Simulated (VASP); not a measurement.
# Hf2Si (Fd-3m) in VASP: a series of runs, part 2 of 2

VASP 6.6.1. Earlier steps stand in the parts before.

## Step 3: Single point, PBE

The input, INCAR:

```
SYSTEM = Hf2Si
PREC = Accurate
ENCUT = 520
EDIFF = 1E-6
ISMEAR = 0
SIGMA = 0.1
LREAL = .FALSE.
LASPH = .TRUE.
NELM = 100
ALGO = Normal
ISIF = 2
LWAVE = .FALSE.
LCHARG = .FALSE.
GGA = PE
NBANDS = 33
```

The input, KPOINTS:

```
regular mesh
0
G
  8 8 8
  0 0 0
```

The input, POSCAR:

```
Hf2Si
1.0
    0.0000000000      3.9746471228      3.9746471228
    3.9746471228      0.0000000000      3.9746471228
    3.9746471228      3.9746471228      0.0000000000
Hf Si
4 2
Direct
    0.6250000000      0.6250000000      0.6250000000
    0.1250000000      0.6250000000      0.6250000000
    0.6250000000      0.6250000000      0.1250000000
    0.6250000000      0.1250000000      0.6250000000
    0.0000000000      0.0000000000      0.0000000000
    0.2500000000      0.2500000000      0.2500000000
```

Potentials or basis: VASP PAW PBE potentials, release 64 (Hf_pv, Si).

The run is started by

```console
cat potpaw_PBE.64/Hf_pv/POTCAR potpaw_PBE.64/Si/POTCAR > POTCAR
mpirun -np 1 vasp_std > vasp.out
```

OUTCAR:

```text
SYSTEM = Hf2Si
   PREC = Accurate
   ENCUT = 520
   EDIFF = 1E-6
   ISMEAR = 0
   LREAL = .FALSE.
   LASPH = .TRUE.
   NELM = 100
   ISIF = 2
   GGA = PE

 ion  position               nearest neighbor table
   1  0.625  0.625  0.625-   2 2.81   3 2.81   4 2.81   3 2.81   4 2.81   2 2.81   6 3.30   5 3.30
                             6 3.30   5 3.30   6 3.30   5 3.30
   2  0.125  0.625  0.625-   1 2.81   3 2.81   4 2.81   1 2.81   3 2.81   4 2.81   5 3.30   6 3.30
                             5 3.30   5 3.30   6 3.30   6 3.30
   3  0.625  0.625  0.125-   1 2.81   1 2.81   2 2.81   4 2.81   4 2.81   2 2.81   6 3.30   5 3.30
                             6 3.30   5 3.30   6 3.30   5 3.30
   4  0.625  0.125  0.625-   1 2.81   3 2.81   1 2.81   2 2.81   3 2.81   2 2.81   5 3.30   6 3.30
                             5 3.30   6 3.30   6 3.30   5 3.30
   5  0.000  0.000  0.000-   1 3.30   3 3.30   4 3.30   1 3.30   2 3.30   3 3.30   1 3.30   2 3.30
                             4 3.30   2 3.30   3 3.30   4 3.30
   6  0.250  0.250  0.250-   2 3.30   3 3.30   4 3.30   1 3.30   2 3.30   4 3.30   1 3.30   2 3.30
                             3 3.30   1 3.30   3 3.30   4 3.30

  LATTYP: Found a face centered cubic cell.
 ALAT       =     7.9492942456

  Lattice vectors:

 A1 = (   0.0000000000,   3.9746471228,   3.9746471228)
 A2 = (   3.9746471228,   0.0000000000,   3.9746471228)
 A3 = (   3.9746471228,   3.9746471228,   0.0000000000)

Analysis of symmetry for initial positions (statically):
=====================================================================
 Subroutine PRICEL returns:
 Original cell was already a primitive cell.

 Routine SETGRP: Setting up the symmetry group for a
 face centered cubic supercell.

 Subroutine GETGRP returns: Found 48 space group operations
 (whereof 24 operations were pure point group operations)
 out of a pool of 48 trial point group operations.

The static configuration has the point symmetry T_d .
 The point group associated with its full space group is O_h .

Analysis of symmetry for dynamics (positions and initial velocities):
=====================================================================
 Subroutine PRICEL returns:
 Original cell was already a primitive cell.
[... 139 lines left out ...]
  Fermi-wavevector in a.u.,A,eV,Ry     =   1.188083  2.245151 19.205174  1.411540
  Thomas-Fermi vector in A             =   2.324220
   LORBIT       =      0    0 simple, 1 ext, 2 COOP (PROOUT), +10 PAW based schemes
   GGA     = PE    functional components
   LHFCALC =     F    Hartree Fock is set to
   AEXX    =    0.0000 exact exchange contribution
   IVDW    =     0    specifies the selected vdW correction
   LEPSILON=     F    determine dielectric tensor
   LRPA    =     F    only Hartree local field effects (RPA)
 non-spin polarized calculation
 Gauss-broadening in eV      SIGMA  =   0.10
  energy-cutoff  :      520.00
  volume of cell :      125.58
 maximum number of plane-waves:      3404
 NGX is ok and might be reduce to    42
   NGX = 21   NGY = 21   NGZ = 21

 number of electron      47.9999994 magnetization

 Free energy of the ion-electron system (eV)
  ---------------------------------------------------
  ext. energy  EPLUGINS =         0.00000000
  ---------------------------------------------------
  free energy    TOTEN  =       -47.32862968 eV

  energy without entropy =      -47.29399311  energy(sigma->0) =      -47.31131139

 E-fermi :   5.4103     XC(G=0): -10.9130

 val. band max:        5.3993283269   @ k =   0.3750   0.2500   0.1250
 cond. band min:       5.4183673039   @ k =   0.2500   0.2500   0.0000
 fundamental gap:      0.0190389771
 Fermi energy:         5.4102661281

 k-point     1 :       0.0000    0.0000    0.0000
  band No.  band energies     occupation
      1     -26.2163      2.00000
      2     -25.4603      2.00000
      3     -25.4603      2.00000
      4     -25.4603      2.00000
      5     -25.2252      2.00000
      6     -25.2252      2.00000
[... 853 lines left out ...]
     32       8.0483      0.00000
     33       8.3742      0.00000

 [... further k-points ...]
[... 5 lines left out ...]
  --------------------------------------------------------------------------------------
  -------------------------------------------------------------------------------------
  Total       -0.2786562     -0.2786562     -0.2786562      0.0000000     -0.0000000      0.0000000
  in kB       -3.5551137     -3.5551137     -3.5551137      0.0000000     -0.0000000      0.0000000
  external PRESSURE =      -3.5551137 kB  Pullay stress =       0.0000000 kB

 VOLUME and BASIS-vectors are now :
 -----------------------------------------------------------------------------
  energy-cutoff  :      520.00
  volume of cell :      125.58
      direct lattice vectors                 reciprocal lattice vectors
     0.000000000  3.974647123  3.974647123    -0.125797331  0.125797331  0.125797331
     3.974647123  0.000000000  3.974647123     0.125797331 -0.125797331  0.125797331
     3.974647123  3.974647123  0.000000000     0.125797331  0.125797331 -0.125797331

 POSITION                                       TOTAL-FORCE (eV/Angst)
 -----------------------------------------------------------------------------------
      4.96831      4.96831      4.96831        -0.000000     -0.000000     -0.000000
      4.96831      2.98099      2.98099        -0.000000     -0.000000     -0.000000
      2.98099      2.98099      4.96831        -0.000000     -0.000000     -0.000000
      2.98099      4.96831      2.98099        -0.000000     -0.000000     -0.000000
      0.00000      0.00000      0.00000         0.000000      0.000000      0.000000
      1.98732      1.98732      1.98732        -0.000000     -0.000000     -0.000000
 -----------------------------------------------------------------------------------
    total drift:                                0.000000      0.000000      0.000000

  FREE ENERGIE OF THE ION-ELECTRON SYSTEM (eV)
  ---------------------------------------------------
  free  energy   TOTEN  =       -47.3286296784 eV

  energy  without entropy=      -47.2939931099  energy(sigma->0) =      -47.31131139
```

It took 2.2 min on 1 thread of Intel Xeon Platinum 8488C (Sapphire Rapids), shared host; peak memory 0.29 GiB.

What came out:

```
Free energy            : -47.3286 eV
Pressure               : -0.4 GPa
Band gap on the k mesh : zero (band 24 reaches 5.75 eV, above the bottom of band 25 at 4.80 eV)
```

Caveat: spin-orbit coupling is left out, which moves the levels of the heavy elements.

## Step 4: Relaxation of cell and atoms, PBE

This run uses another cell than the first one, of 20.82 Å³/atom, 0.995 times its volume.

The input, INCAR:

```
SYSTEM = Hf2Si
ALGO = Normal
EDIFF = 1E-7
EDIFFG = -0.01
ENCUT = 600
GGA = PE
IBRION = 2
ISIF = 3
ISMEAR = 0
LASPH = .True.
LCHARG = .False.
LREAL = .False.
LWAVE = .False.
NELM = 100
NSW = 100
PREC = Accurate
SIGMA = 0.1
```

The input, KPOINTS:

```
k-points
0
Gamma
  8 8 8
  0 0 0
```

POSCAR, as its differences from that of step 3:

```diff
@@ -2,5 +2,5 @@
 1.0
-    0.0000000000      3.9746471228      3.9746471228
-    3.9746471228      0.0000000000      3.9746471228
-    3.9746471228      3.9746471228      0.0000000000
+    0.0000000000      3.9673603007      3.9673603007
+    3.9673603007      0.0000000000      3.9673603007
+    3.9673603007      3.9673603007      0.0000000000
 Hf Si
```

Potentials or basis: VASP PAW PBE potentials, release 64 (Hf_pv, Si).

The run is started by

```console
cat potpaw_PBE.64/Hf_pv/POTCAR potpaw_PBE.64/Si/POTCAR > POTCAR
mpirun -np 1 vasp_std > vasp.out
```

OUTCAR:

```text
SYSTEM = Hf2Si
   EDIFF = 1E-7
   EDIFFG = -0.01
   ENCUT = 600
   GGA = PE
   IBRION = 2
   ISIF = 3
   ISMEAR = 0
   LASPH = .True.
   LREAL = .False.
   NELM = 100
   NSW = 100
   PREC = Accurate

 ion  position               nearest neighbor table
   1  0.625  0.625  0.625-   2 2.81   3 2.81   4 2.81   3 2.81   4 2.81   2 2.81   6 3.29   5 3.29
                             6 3.29   5 3.29   6 3.29   5 3.29
   2  0.125  0.625  0.625-   1 2.81   3 2.81   4 2.81   1 2.81   3 2.81   4 2.81   5 3.29   6 3.29
                             5 3.29   5 3.29   6 3.29   6 3.29
   3  0.625  0.625  0.125-   1 2.81   1 2.81   2 2.81   4 2.81   4 2.81   2 2.81   6 3.29   5 3.29
                             6 3.29   5 3.29   6 3.29   5 3.29
   4  0.625  0.125  0.625-   1 2.81   3 2.81   1 2.81   2 2.81   3 2.81   2 2.81   5 3.29   6 3.29
                             5 3.29   6 3.29   6 3.29   5 3.29
   5  0.000  0.000  0.000-   1 3.29   3 3.29   4 3.29   1 3.29   2 3.29   3 3.29   1 3.29   2 3.29
                             4 3.29   2 3.29   3 3.29   4 3.29
   6  0.250  0.250  0.250-   2 3.29   3 3.29   4 3.29   1 3.29   2 3.29   4 3.29   1 3.29   2 3.29
                             3 3.29   1 3.29   3 3.29   4 3.29

  LATTYP: Found a face centered cubic cell.
 ALAT       =     7.9347206014

  Lattice vectors:

[... 243 lines left out ...]
 cond. band min:       5.4452822290   @ k =   0.2500   0.2500   0.0000
 fundamental gap:      0.0198708875
 Fermi energy:         5.4365507747

 k-point     1 :       0.0000    0.0000    0.0000
  band No.  band energies     occupation
      1     -26.1979      2.00000
      2     -25.4321      2.00000
      3     -25.4321      2.00000
      4     -25.4321      2.00000
      5     -25.1938      2.00000
      6     -25.1938      2.00000
[... 733 lines left out ...]
     27       6.2438      0.00000
     28       6.6246      0.00000

 [... further k-points ...]
[... 5 lines left out ...]
  --------------------------------------------------------------------------------------
  -------------------------------------------------------------------------------------
  Total       -0.0486262     -0.0486262     -0.0486262      0.0000000      0.0000000      0.0000000
  in kB       -0.6224569     -0.6224569     -0.6224569      0.0000000      0.0000000      0.0000000
  external PRESSURE =      -0.6224569 kB  Pullay stress =       0.0000000 kB

 VOLUME and BASIS-vectors are now :
 -----------------------------------------------------------------------------
  energy-cutoff  :      600.00
  volume of cell :      125.16
      direct lattice vectors                 reciprocal lattice vectors
     0.000000000  3.970212481  3.970212481    -0.125937844  0.125937844  0.125937844
     3.970212481  0.000000000  3.970212481     0.125937844 -0.125937844  0.125937844
     3.970212481  3.970212481  0.000000000     0.125937844  0.125937844 -0.125937844

 POSITION                                       TOTAL-FORCE (eV/Angst)
 -----------------------------------------------------------------------------------
      4.96277      4.96277      4.96277         0.000000      0.000000      0.000000
      4.96277      2.97766      2.97766         0.000000     -0.000000      0.000000
      2.97766      2.97766      4.96277        -0.000000      0.000000      0.000000
      2.97766      4.96277      2.97766         0.000000     -0.000000      0.000000
      7.94042      3.97021      3.97021         0.000000      0.000000      0.000000
      1.98511      1.98511      1.98511        -0.000000     -0.000000     -0.000000
 -----------------------------------------------------------------------------------
    total drift:                                0.000000     -0.000000     -0.000000

  FREE ENERGIE OF THE ION-ELECTRON SYSTEM (eV)
  ---------------------------------------------------
  free  energy   TOTEN  =       -47.3303091802 eV

  energy  without entropy=      -47.2959049353  energy(sigma->0) =      -47.31310706

 reached required accuracy - stopping structural energy minimisation
```

Wall time 3.9 min (1 thread of Intel Xeon Platinum 8488C (Sapphire Rapids), shared host); peak memory 0.39 GiB.

What came out:

```
Free energy                            : -47.3303 eV
Relaxed volume                         : 20.86 Å³/atom
Relaxed cell                           : a = 5.615 Å, b = 5.615 Å, c = 5.615 Å, α = 60.00°, β = 60.00°, γ = 60.00°
Space group after relaxing (to 0.05 Å) : Fd-3m (No. 227)
Energy gained by relaxing              : 0.0 meV/atom
Ionic steps                            : 2
Pressure after relaxing                : -0.1 GPa
Band gap on the k mesh                 : zero (band 24 reaches 5.78 eV, above the bottom of band 25 at 4.82 eV)
```

Final structure:
```
Hf Si
1.0
     0.00000    3.97021    3.97021
     3.97021    0.00000    3.97021
     3.97021    3.97021    0.00000
Hf Si
4 2
Direct
  0.62500 0.62500 0.62500
  0.12500 0.62500 0.62500
  0.62500 0.62500 0.12500
  0.62500 0.12500 0.62500
  0.00000 0.00000 0.00000
  0.25000 0.25000 0.25000
```

Caveat: spin-orbit coupling is left out, which moves the levels of the heavy elements.
